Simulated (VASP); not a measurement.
# Cu (P6_3/mmc) in VASP: single point with r2SCAN

Aim: the single point of Cu with r2SCAN.

Everything below comes from runs of VASP 6.6.1. Logs are shortened: lines on timing, memory, paths and dates and some standing lists are left out, and cuts for length are marked.

### 1 The cell of the first run

Symmetry: P6_3/mmc, No. 194, hexagonal system. Conventional cell: a = 2.535 Å, b = 2.535 Å, c = 4.114 Å, α = 90.00°, β = 90.00°, γ = 120.00°. Within 3.3 Å of Cu (site symmetry -6m2) lie 12 Cu at 2.52 to 2.54 Å.

This isn't the form of Cu at room conditions, which is fcc.

### 2 Single point, r2SCAN

POSCAR

```
Cu
1.0
    2.5351631969     -0.0000000029      0.0000000000
   -1.2675815959      2.1955157327      0.0000000000
    0.0000000000      0.0000000000      4.1143018621
Cu
2
Direct
    0.3333333333      0.6666666667      0.2500000000
    0.6666666667      0.3333333333      0.7500000000
```

INCAR.step1

```
SYSTEM = Cu
PREC     = Accurate       ! precision mode
ENCUT    = 520            ! plane-wave cutoff, eV
ISMEAR   = 1              ! smearing method
SIGMA    = 0.1            ! smearing width, eV
LREAL    = .FALSE.        ! projectors in reciprocal space
LASPH    = .TRUE.         ! aspherical terms in the spheres
NELM     = 60             ! most SCF steps
NBANDS   = 18             ! bands
GGA      = PE             ! functional
ALGO     = Normal         ! electronic algorithm
EDIFF    = 1E-4           ! SCF threshold, eV
LWAVE    = .TRUE.         ! write WAVECAR
LCHARG   = .FALSE.        ! write CHGCAR
```

INCAR.step2

```
SYSTEM = Cu
PREC     = Accurate       ! precision mode
ENCUT    = 520            ! plane-wave cutoff, eV
EDIFF    = 1E-7           ! SCF threshold, eV
ISMEAR   = 1              ! smearing method
SIGMA    = 0.1            ! smearing width, eV
LREAL    = .FALSE.        ! projectors in reciprocal space
LASPH    = .TRUE.         ! aspherical terms in the spheres
NELM     = 60             ! most SCF steps
ALGO     = Normal         ! electronic algorithm
ISIF     = 2              ! what is computed and relaxed
LWAVE    = .FALSE.        ! write WAVECAR
LCHARG   = .TRUE.         ! write CHGCAR
METAGGA  = R2SCAN         ! meta-GGA
LMIXTAU  = .TRUE.       
LELF     = .TRUE.         ! ELF
LVHAR    = .TRUE.       
NBANDS   = 18             ! bands
ISTART   = 1
```

KPOINTS

```
Automatic mesh
0
G
  20 20 11
  0 0 0
```

Potentials or basis: VASP PAW PBE potentials, release 64 (Cu).

The run is started by

```console
$ cat potpaw_PBE.64/Cu/POTCAR > POTCAR
$ cp INCAR.step1 INCAR
$ mpirun -np 1 vasp_std > vasp.out
$ cp INCAR.step2 INCAR
$ mpirun -np 1 vasp_std > vasp.out
```

OUTCAR:

```text
SYSTEM = Cu
   PREC = Accurate
   ENCUT = 520
   EDIFF = 1E-7
   ISMEAR = 1
   LREAL = .FALSE.
   LASPH = .TRUE.
   NELM = 60
   ISIF = 2
   METAGGA = R2SCAN
   ISTART = 1

 ion  position               nearest neighbor table
   1  0.333  0.667  0.250-   2 2.52   2 2.52   2 2.52   2 2.52   2 2.52   2 2.52
   2  0.667  0.333  0.750-   1 2.52   1 2.52   1 2.52   1 2.52   1 2.52   1 2.52

  LATTYP: Found a hexagonal cell.
 ALAT       =     2.5351631969
 C/A-ratio  =     1.6228942843

  Lattice vectors:

 A1 = (   2.5351631969,  -0.0000000029,   0.0000000000)
 A2 = (  -1.2675815959,   2.1955157327,   0.0000000000)
 A3 = (   0.0000000000,   0.0000000000,   4.1143018621)

Analysis of symmetry for initial positions (statically):
=====================================================================
 Subroutine PRICEL returns:
 Original cell was already a primitive cell.

 Routine SETGRP: Setting up the symmetry group for a
 hexagonal supercell.

 Subroutine GETGRP returns: Found 24 space group operations
 (whereof 12 operations were pure point group operations)
 out of a pool of 24 trial point group operations.

The static configuration has the point symmetry D_3d.
 The point group associated with its full space group is D_6h.

Analysis of symmetry for dynamics (positions and initial velocities):
=====================================================================
 Subroutine PRICEL returns:
 Original cell was already a primitive cell.

 Routine SETGRP: Setting up the symmetry group for a
 hexagonal supercell.

 Subroutine GETGRP returns: Found 24 space group operations
 (whereof 12 operations were pure point group operations)
 out of a pool of 24 trial point group operations.

The dynamic configuration has the point symmetry D_3d.
 The point group associated with its full space group is D_6h.

 Subroutine INISYM returns: Found 24 space group operations
 (whereof 12 operations are pure point group operations),
 and found     1 'primitive' translations

----------------------------------------------------------------------------------------

                                     Primitive cell

  volume of cell :      22.9002

  direct lattice vectors                    reciprocal lattice vectors
     2.535163197 -0.000000003  0.000000000     0.394451924  0.227736924  0.000000000
    -1.267581596  2.195515733  0.000000000     0.000000001  0.455473849  0.000000000
     0.000000000  0.000000000  4.114301862     0.000000000  0.000000000  0.243054602

  length of vectors
     2.535163197  2.535163197  4.114301862     0.455473849  0.455473849  0.243054602

  position of ions in fractional coordinates (direct lattice)
     0.333333333  0.666666667  0.250000000
     0.666666667  0.333333333  0.750000000

  ion indices of the primitive-cell ions
   primitive index   ion index
                 1           1
                 2           2

----------------------------------------------------------------------------------------

 KPOINTS: Automatic mesh

Automatic generation of k-mesh.
 Grid dimensions read from file:
 generate k-points for:   20   20   11

 Generating k-lattice:

  Cartesian coordinates                     Fractional coordinates (reciprocal lattice)
     0.019722596  0.011386846  0.000000000     0.050000000  0.000000000  0.000000000
     0.000000000  0.022773692  0.000000000     0.000000000  0.050000000  0.000000000
     0.000000000  0.000000000  0.022095873     0.000000000  0.000000000  0.090909091

  Length of vectors
     0.022773692  0.022773692  0.022095873

  Shift w.r.t. Gamma in fractional coordinates (k-lattice)
     0.000000000  0.000000000  0.000000000

 Subroutine IBZKPT returns following result:
 ===========================================

 Found    264 irreducible k-points:

 Following reciprocal coordinates:
            Coordinates               Weight
  0.000000  0.000000  0.000000      1.000000
  0.050000 -0.000000  0.000000      6.000000
  0.100000 -0.000000  0.000000      6.000000
  0.150000  0.000000  0.000000      6.000000
  0.200000 -0.000000  0.000000      6.000000
  0.250000  0.000000  0.000000      6.000000
[... 16 lines left out ...]
  0.200000  0.100000  0.000000     12.000000
  0.250000  0.100000  0.000000     12.000000
 [... further k-points ...]
   k-points           NKPTS =    264   k-points in BZ     NKDIM =    264   number of bands    NBANDS=     18
   number of dos      NEDOS =    301   number of ions     NIONS =      2
   total plane-waves  NPLWV =  12800
   dimension x,y,z NGX =    20 NGY =   20 NGZ =   32
   dimension x,y,z NGXF=    40 NGYF=   40 NGZF=   64
   ions per type =               2
   NGX,Y,Z   is equivalent  to a cutoff of  13.12, 13.12, 12.93 a.u.
   NGXF,Y,Z  is equivalent  to a cutoff of  26.23, 26.23, 25.86 a.u.
 SYSTEM =  Cu
   PREC   = accura    normal or accurate (medium, high low for compatibility)
   ISTART =      1    job   : 0-new  1-cont  2-samecut
   ICHARG =      0    charge: 1-file 2-atom 10-const
   ISPIN  =      1    spin polarized calculation?
   LNONCOLLINEAR =      F non collinear calculations
   LSORBIT =      F    spin-orbit coupling
   LASPH  =      T    aspherical Exc in radial PAW
   ENCUT  =  520.0 eV  38.22 Ry    6.18 a.u.   4.71  4.71  7.65*2*pi/ulx,y,z
   NELM   =     60;   NELMIN=  2; NELMDL=  0     # of ELM steps
   EDIFF  = 0.1E-06   stopping-criterion for ELM
   LREAL  =      F    real-space projection
   EDIFFG = 0.1E-05   stopping-criterion for IOM
   NSW    =      0    number of steps for IOM
   IBRION =     -1    ionic relax: 0-MD 1-quasi-New 2-CG
   NFREE  =      0    steps in history (QN), initial steepest desc. (CG)
   ISIF   =      2    stress and relaxation
   ISYM   =      2    0-nonsym 1-usesym 2-fastsym
   POTIM  = 0.5000    time-step for ionic-motion
   TEBEG  =    0.0;   TEEND  =   0.0 temperature during run
   PSTRESS=    0.0 pullay stress
   NELECT =      22.0000    total number of electrons
   NUPDOWN=      -1.0000    fix difference up-down
   EMIN   =  10.00;   EMAX   =-10.00  energy-range for DOS
   EFERMI =   0.00;   METHOD = LEGACY
   ISMEAR =     1;   SIGMA  =   0.10  broadening in eV -4-tet -1-fermi 0-gaus
   EFERMI_NEDOS =   21; number of points for ismear=-14 and -15
   IALGO  =     38    algorithm
   IMIX   =      4    mixing-type and parameters
     AMIX     =   0.40;   BMIX     =  1.00
     AMIX_MAG =   1.60;   BMIX_MAG =  1.00
  volume/ion in A,a.u.               =      11.45        77.27
  Fermi-wavevector in a.u.,A,eV,Ry     =   1.615361  3.052589 35.502909  2.609390
  Thomas-Fermi vector in A             =   2.710121
   LORBIT       =      0    0 simple, 1 ext, 2 COOP (PROOUT), +10 PAW based schemes
   METAGGA = R2SCAN    functional components
   LHFCALC =     F    Hartree Fock is set to
   AEXX    =    0.0000 exact exchange contribution
   IVDW    =     0    specifies the selected vdW correction
   LEPSILON=     F    determine dielectric tensor
   LRPA    =     F    only Hartree local field effects (RPA)
 non-spin polarized calculation
 Methfessel and Paxton  Order N= 1 SIGMA  =   0.10
  energy-cutoff  :      520.00
  volume of cell :       22.90
 maximum number of plane-waves:       634
 NGX is ok and might be reduce to    20

 number of electron      21.9999979 magnetization

 Free energy of the ion-electron system (eV)
  ---------------------------------------------------
  ext. energy  EPLUGINS =         0.00000000
  ---------------------------------------------------
  free energy    TOTEN  =       -21.63492377 eV

  energy without entropy =      -21.63497017  energy(sigma->0) =      -21.63493924

 E-fermi :   7.6981     XC(G=0): -13.9533

 val. band max:        7.6627706693   @ k =   0.0500   0.0500   0.0000
 cond. band min:       7.7043806094   @ k =   0.3000   0.2000   0.2727
 fundamental gap:      0.0416099401
 Fermi energy:         7.6981242257

 k-point     1 :       0.0000    0.0000    0.0000
  band No.  band energies     occupation
      1      -2.1308      2.00000
      2       2.3775      2.00000
      3       4.5681      2.00000
      4       4.6045      2.00000
      5       4.6047      2.00000
      6       4.8316      2.00000
[... 10 lines left out ...]
     17      32.5385      0.00000
     18      32.5386      0.00000

 k-point     2 :       0.0500   -0.0000    0.0000
  band No.  band energies     occupation
      1      -2.0451      2.00000
      2       2.4261      2.00000
      3       4.4920      2.00000
      4       4.6358      2.00000
      5       4.6721      2.00000
      6       4.8160      2.00000
[... 10 lines left out ...]
     17      33.1642      0.00000
     18      33.4512      0.00000

 k-point     3 :       0.1000   -0.0000    0.0000
  band No.  band energies     occupation
      1      -1.7899      2.00000
      2       2.5644      2.00000
      3       4.3818      2.00000
      4       4.7274      2.00000
      5       4.7356      2.00000
      6       4.7990      2.00000
[... 10 lines left out ...]
     17      33.3186      0.00000
     18      33.8434      0.00000

 k-point     4 :       0.1500    0.0000    0.0000
  band No.  band energies     occupation
      1      -1.3718      2.00000
      2       2.7673      2.00000
      3       4.2560      2.00000
      4       4.5170      2.00000
      5       4.6841      2.00000
      6       4.8731      2.00000
[... 375 lines left out ...]
      4       4.0454      2.00000
      5       4.6250      2.00000
      6       4.7218      2.00000
[... 10 lines left out ...]
     17      30.1747      0.00000
     18      30.6549      0.00000

 k-point    23 :       0.2000    0.1000    0.0000
  band No.  band energies     occupation
      1       0.1208      2.00000
      2       3.2471      2.00000
      3       3.7715      2.00000
      4       3.9423      2.00000
      5       4.5993      2.00000
      6       4.6269      2.00000
[... 10 lines left out ...]
     17      28.1691      0.00000
     18      29.8233      0.00000

 k-point    24 :       0.2500    0.1000    0.0000
  band No.  band energies     occupation
      1       0.8856      2.00000
      2       3.2823      2.00000
      3       3.5473      2.00000
      4       3.9218      2.00000
      5       4.5492      2.00000
      6       4.6317      2.00000
[... 10 lines left out ...]
     17      26.0767      0.00000
     18      29.1282      0.00000

 [... further k-points ...]
[... 5 lines left out ...]
  --------------------------------------------------------------------------------------
  -------------------------------------------------------------------------------------
  Total        0.0483119      0.0483119      0.2167575      0.0000000     -0.0000000      0.0000000
  in kB        3.3800746      3.3800746     15.1651256      0.0000000     -0.0000000      0.0000000
  external PRESSURE =       7.3084250 kB  Pullay stress =       0.0000000 kB

 VOLUME and BASIS-vectors are now :
 -----------------------------------------------------------------------------
  energy-cutoff  :      520.00
  volume of cell :       22.90
      direct lattice vectors                 reciprocal lattice vectors
     2.535163197 -0.000000003  0.000000000     0.394451924  0.227736924  0.000000000
    -1.267581596  2.195515733  0.000000000     0.000000001  0.455473849  0.000000000
     0.000000000  0.000000000  4.114301862     0.000000000  0.000000000  0.243054602

 POSITION                                       TOTAL-FORCE (eV/Angst)
 -----------------------------------------------------------------------------------
      0.00000      1.46368      1.02858         0.000000      0.000000      0.000000
      1.26758      0.73184      3.08573        -0.000000      0.000000      0.000000
 -----------------------------------------------------------------------------------
    total drift:                                0.000000     -0.000000      0.000000

  FREE ENERGIE OF THE ION-ELECTRON SYSTEM (eV)
  ---------------------------------------------------
  free  energy   TOTEN  =       -21.6349237656 eV

  energy  without entropy=      -21.6349701745  energy(sigma->0) =      -21.63493924
```

Wall time 4.8 min (1 thread of Intel Xeon Platinum 8488C (Sapphire Rapids), shared host); peak memory 0.21 GiB.

What came out:

* Free energy: -21.6349 eV
* Pressure: 0.7 GPa
* Band gap on the k mesh: zero (bands 11 and 12 overlap by 6.01 eV)

Caveat: the PAW data sets were made with another functional, which shifts forces and pressure a little.

The gap in the log of VASP goes by the Fermi energy; the results here count the filled bands.